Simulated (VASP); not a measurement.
# C (Fm-3m) in VASP: a series of runs

C is run at these levels: r2SCAN, r2SCAN0; tasks: single point.

Everything below comes from runs of VASP 6.6.1. Logs are shortened: lines on timing, memory, paths and dates and some standing lists are left out, and cuts for length are marked.

### Step 1. The cell of the first run

Symmetry: Fm-3m, No. 225, cubic system. Conventional cell: a = 3.096 Å, b = 3.096 Å, c = 3.096 Å, α = 90.00°, β = 90.00°, γ = 90.00°. C (site symmetry m-3m) has 12 C at 2.19 Å within 2.9 Å.

### Step 2. Single point, r2SCAN

Input file POSCAR:

```
C
1.0
    0.0000000000      1.5481131776      1.5481131776
    1.5481131776      0.0000000000      1.5481131776
    1.5481131776      1.5481131776      0.0000000000
C
1
Direct
    0.0000000000      0.0000000000      0.0000000000
```

Input file INCAR.step1:

```
PREC     = Accurate       # precision mode
ENCUT    = 520            # plane-wave cutoff, eV
ISMEAR   = -1             # smearing method
SIGMA    = 0.1            # smearing width, eV
LREAL    = F              # projectors in reciprocal space
LASPH    = T              # aspherical terms in the spheres
NELM     = 80             # most SCF steps
NBANDS   = 8              # bands
GGA      = PE             # functional
ALGO     = Normal         # electronic algorithm
EDIFF    = 1E-4           # SCF threshold, eV
LWAVE    = T              # write WAVECAR
LCHARG   = F              # write CHGCAR
```

Input file INCAR.step2:

```
PREC     = Accurate       # precision mode
ENCUT    = 520            # plane-wave cutoff, eV
EDIFF    = 1E-6           # SCF threshold, eV
ISMEAR   = -1             # smearing method
SIGMA    = 0.1            # smearing width, eV
LREAL    = F              # projectors in reciprocal space
LASPH    = T              # aspherical terms in the spheres
NELM     = 80             # most SCF steps
ALGO     = Normal         # electronic algorithm
ISIF     = 2              # what is computed and relaxed
LWAVE    = F              # write WAVECAR
LCHARG   = T              # write CHGCAR
METAGGA  = R2SCAN         # meta-GGA
LMIXTAU  = T            
LELF     = T              # ELF
LVHAR    = T            
NBANDS   = 8              # bands
ISTART   = 1
```

Input file KPOINTS:

```
regular mesh
0
Gamma
  9 9 9
```

Potentials or basis: VASP PAW PBE potentials, release 64 (C).

On the command line:

```sh
$ cat potpaw_PBE.64/C/POTCAR > POTCAR
$ cp INCAR.step1 INCAR
$ mpirun -np 1 vasp_std > vasp.out
$ cp INCAR.step2 INCAR
$ mpirun -np 1 vasp_std > vasp.out
```

OUTCAR:

```text
PREC = Accurate
   ENCUT = 520
   EDIFF = 1E-6
   ISMEAR = -1
   LREAL = F
   LASPH = T
   NELM = 80
   ISIF = 2
   METAGGA = R2SCAN
   ISTART = 1

 ion  position               nearest neighbor table
   1  0.000  0.000  0.000-

  LATTYP: Found a face centered cubic cell.
 ALAT       =     3.0962263552

  Lattice vectors:

 A1 = (   0.0000000000,   1.5481131776,   1.5481131776)
 A2 = (   1.5481131776,   0.0000000000,   1.5481131776)
 A3 = (   1.5481131776,   1.5481131776,   0.0000000000)

Analysis of symmetry for initial positions (statically):
=====================================================================
 Subroutine PRICEL returns:
 Original cell was already a primitive cell.

 Routine SETGRP: Setting up the symmetry group for a
 face centered cubic supercell.

 Subroutine GETGRP returns: Found 48 space group operations
 (whereof 48 operations were pure point group operations)
 out of a pool of 48 trial point group operations.

The static configuration has the point symmetry O_h .

Analysis of symmetry for dynamics (positions and initial velocities):
=====================================================================
 Subroutine PRICEL returns:
 Original cell was already a primitive cell.

 Routine SETGRP: Setting up the symmetry group for a
 face centered cubic supercell.

 Subroutine GETGRP returns: Found 48 space group operations
 (whereof 48 operations were pure point group operations)
 out of a pool of 48 trial point group operations.

The dynamic configuration has the point symmetry O_h .

 Subroutine INISYM returns: Found 48 space group operations
 (whereof 48 operations are pure point group operations),
 and found     1 'primitive' translations

----------------------------------------------------------------------------------------

                                     Primitive cell

  volume of cell :       7.4206

  direct lattice vectors                    reciprocal lattice vectors
     0.000000000  1.548113178  1.548113178    -0.322973803  0.322973803  0.322973803
     1.548113178  0.000000000  1.548113178     0.322973803 -0.322973803  0.322973803
     1.548113178  1.548113178  0.000000000     0.322973803  0.322973803 -0.322973803

[... 71 lines left out ...]
 SYSTEM =  unknown system
   PREC   = accura    normal or accurate (medium, high low for compatibility)
   ISTART =      1    job   : 0-new  1-cont  2-samecut
   ICHARG =      0    charge: 1-file 2-atom 10-const
   ISPIN  =      1    spin polarized calculation?
   LNONCOLLINEAR =      F non collinear calculations
   LSORBIT =      F    spin-orbit coupling
   LASPH  =      T    aspherical Exc in radial PAW
   ENCUT  =  520.0 eV  38.22 Ry    6.18 a.u.   4.07  4.07  4.07*2*pi/ulx,y,z
   NELM   =     80;   NELMIN=  2; NELMDL=  0     # of ELM steps
   EDIFF  = 0.1E-05   stopping-criterion for ELM
   LREAL  =      F    real-space projection
   EDIFFG = 0.1E-04   stopping-criterion for IOM
   NSW    =      0    number of steps for IOM
   IBRION =     -1    ionic relax: 0-MD 1-quasi-New 2-CG
   NFREE  =      0    steps in history (QN), initial steepest desc. (CG)
   ISIF   =      2    stress and relaxation
   ISYM   =      2    0-nonsym 1-usesym 2-fastsym
   POTIM  = 0.5000    time-step for ionic-motion
   TEBEG  =    0.0;   TEEND  =   0.0 temperature during run
   PSTRESS=    0.0 pullay stress
   NELECT =       4.0000    total number of electrons
   NUPDOWN=      -1.0000    fix difference up-down
   EMIN   =  10.00;   EMAX   =-10.00  energy-range for DOS
   EFERMI =   0.00;   METHOD = LEGACY
   ISMEAR =    -1;   SIGMA  =   0.10  broadening in eV -4-tet -1-fermi 0-gaus
   EFERMI_NEDOS =   21; number of points for ismear=-14 and -15
   IALGO  =     38    algorithm
   IMIX   =      4    mixing-type and parameters
     AMIX     =   0.40;   BMIX     =  1.00
     AMIX_MAG =   1.60;   BMIX_MAG =  1.00
  volume/ion in A,a.u.               =       7.42        50.08
  Fermi-wavevector in a.u.,A,eV,Ry     =   1.332341  2.517760 24.152151  1.775133
  Thomas-Fermi vector in A             =   2.461283
   LORBIT       =      0    0 simple, 1 ext, 2 COOP (PROOUT), +10 PAW based schemes
   METAGGA = R2SCAN    functional components
   LHFCALC =     F    Hartree Fock is set to
   AEXX    =    0.0000 exact exchange contribution
   IVDW    =     0    specifies the selected vdW correction
   LEPSILON=     F    determine dielectric tensor
   LRPA    =     F    only Hartree local field effects (RPA)
 non-spin polarized calculation
  energy-cutoff  :      520.00
  volume of cell :        7.42
 maximum number of plane-waves:       206
   NGX =  9   NGY =  9   NGZ =  9

 number of electron       4.0000000 magnetization

 Free energy of the ion-electron system (eV)
  ---------------------------------------------------
  ext. energy  EPLUGINS =         0.00000000
  ---------------------------------------------------
  free energy    TOTEN  =        -5.14907108 eV

  energy without entropy =       -5.13416906  energy(sigma->0) =       -5.14162007

 E-fermi :   7.7330     XC(G=0): -13.6208

 val. band max:        7.2379510710   @ k =   0.3333   0.1111   0.0000
 cond. band min:       7.7889718858   @ k =  -0.4444   0.3333   0.1111
 fundamental gap:      0.5510208148
 Fermi energy:         7.7330161564

 k-point     1 :       0.0000    0.0000    0.0000
  band No.  band energies     occupation
      1     -12.2774      2.00000
      2      15.9477      0.00000
      3      15.9477      0.00000
      4      15.9477      0.00000
      5      38.5344      0.00000
      6      38.5344      0.00000
      7      38.5344      0.00000
      8      39.9112      0.00000
[... 243 lines left out ...]
 k-point    24 :       0.4444    0.4444    0.0000
  band No.  band energies     occupation
      1      -1.7359      2.00000
      2       3.6529      2.00000
      3      10.0133      0.00000
      4      10.0133      0.00000
      5      23.4018      0.00000
      6      24.5945      0.00000
      7      46.5879      0.00000
      8      52.0908      0.00000

 [... further k-points ...]
[... 5 lines left out ...]
  --------------------------------------------------------------------------------------
  -------------------------------------------------------------------------------------
  Total        0.0516033      0.0516033      0.0516033      0.0000000      0.0000000     -0.0000000
  in kB       11.1416639     11.1416639     11.1416639      0.0000000      0.0000000     -0.0000000
  external PRESSURE =      11.1416639 kB  Pullay stress =       0.0000000 kB

 VOLUME and BASIS-vectors are now :
 -----------------------------------------------------------------------------
  energy-cutoff  :      520.00
  volume of cell :        7.42
      direct lattice vectors                 reciprocal lattice vectors
     0.000000000  1.548113178  1.548113178    -0.322973803  0.322973803  0.322973803
     1.548113178  0.000000000  1.548113178     0.322973803 -0.322973803  0.322973803
     1.548113178  1.548113178  0.000000000     0.322973803  0.322973803 -0.322973803

 POSITION                                       TOTAL-FORCE (eV/Angst)
 -----------------------------------------------------------------------------------
      0.00000      0.00000      0.00000        -0.000000     -0.000000      0.000000
 -----------------------------------------------------------------------------------
    total drift:                               -0.000000      0.000000     -0.000000

  FREE ENERGIE OF THE ION-ELECTRON SYSTEM (eV)
  ---------------------------------------------------
  free  energy   TOTEN  =        -5.1490710805 eV

  energy  without entropy=       -5.1341690584  energy(sigma->0) =       -5.14162007
```

OUTCAR.step1:

```text
PREC = Accurate
   ENCUT = 520
   ISMEAR = -1
   LREAL = F
   LASPH = T
   NELM = 80
[... 477 lines left out ...]

 POSITION                                       TOTAL-FORCE (eV/Angst)
 -----------------------------------------------------------------------------------
      0.00000      0.00000      0.00000        -0.000000      0.000000      0.000000
 -----------------------------------------------------------------------------------
    total drift:                                0.000000      0.000000     -0.000000

  FREE ENERGIE OF THE ION-ELECTRON SYSTEM (eV)
  ---------------------------------------------------
  free  energy   TOTEN  =        -4.6793661126 eV

  energy  without entropy=       -4.6633582182  energy(sigma->0) =       -4.67136217
```

Wall time 4.2 s (1 thread of Intel Xeon Platinum 8559C (Emerald Rapids), shared host); peak memory 0.1 GiB.

Results:

- Free energy: -5.1491 eV
- Pressure: 1.1 GPa
- Band gap on the k mesh: zero (bands 2 and 3 overlap by 11.52 eV)

Levels at points of the mesh, in eV from the Fermi level:
```csv
k point,band 1,band 2,band 3,band 4,band 5,band 6,band 7
"(0.00, 0.00, 0.00)",-20.01,8.21,8.21,8.21,30.80,30.80,30.80
```

Caveat: the k points lie up to 0.39 Å⁻¹ apart, too coarse for converged energies and pressures of a metal; the PAW data sets were made with another functional, which shifts forces and pressure a little.

### Step 3. Single point, r2SCAN0

POSCAR is that of step 2.

Input file INCAR.step1:

```
ALGO     = Normal         # electronic algorithm
EDIFF    = 1E-5           # SCF threshold, eV
ENCUT    = 520            # plane-wave cutoff, eV
GGA      = PE             # functional
ISIF     = 2              # what is computed and relaxed
ISMEAR   = -1             # smearing method
LASPH    = T              # aspherical terms in the spheres
LCHARG   = F              # write CHGCAR
LREAL    = F              # projectors in reciprocal space
LWAVE    = T              # write WAVECAR
NBANDS   = 8              # bands
NELM     = 60             # most SCF steps
PREC     = Accurate       # precision mode
SIGMA    = 0.1            # smearing width, eV
```

Input file INCAR.step2:

```
AEXX     = 0.25           # exact-exchange fraction
ALGO     = Normal         # electronic algorithm
EDIFF    = 1E-7           # SCF threshold, eV
ENCUT    = 520            # plane-wave cutoff, eV
ISIF     = 2              # what is computed and relaxed
ISMEAR   = -1             # smearing method
ISTART   = 1            
LASPH    = T              # aspherical terms in the spheres
LCHARG   = F              # write CHGCAR
LHFCALC  = T              # exact exchange
LMIXTAU  = T            
LREAL    = F              # projectors in reciprocal space
LWAVE    = F              # write WAVECAR
METAGGA  = R2SCAN         # meta-GGA
NBANDS   = 8              # bands
NELM     = 60             # most SCF steps
PREC     = Accurate       # precision mode
PRECFOCK = Normal       
SIGMA    = 0.1            # smearing width, eV
```

Input file KPOINTS:

```
k-points
0
Gamma
  9 9 9
```

Potentials or basis: VASP PAW PBE potentials, release 64 (C).

On the command line:

```sh
$ cat potpaw_PBE.64/C/POTCAR > POTCAR
$ cp INCAR.step1 INCAR
$ mpirun -np 1 vasp_std > vasp.out
$ cp INCAR.step2 INCAR
$ mpirun -np 1 vasp_std > vasp.out
```

It took 4.4 min on 1 thread of Intel Xeon Platinum 8559C (Emerald Rapids), shared host; peak memory 0.11 GiB.

The run converged. Its results:

```
Free energy            : -6.4807 eV
Pressure               : -5.0 GPa
Band gap on the k mesh : zero (bands 2 and 3 overlap by 13.95 eV)
```

Levels at points of the mesh, in eV from the Fermi level:
| k point | band 1 | band 2 | band 3 | band 4 | band 5 |
| --- | --- | --- | --- | --- | --- |
| (0.00, 0.00, 0.00) | -22.72 | 9.66 | 9.66 | 9.66 | 31.82 |

Caveat: the k points lie up to 0.39 Å⁻¹ apart, too coarse for converged energies and pressures of a metal; the PAW data sets were made with another functional, which shifts forces and pressure a little.

The gap in the log of VASP goes by the Fermi energy; the results here count the filled bands.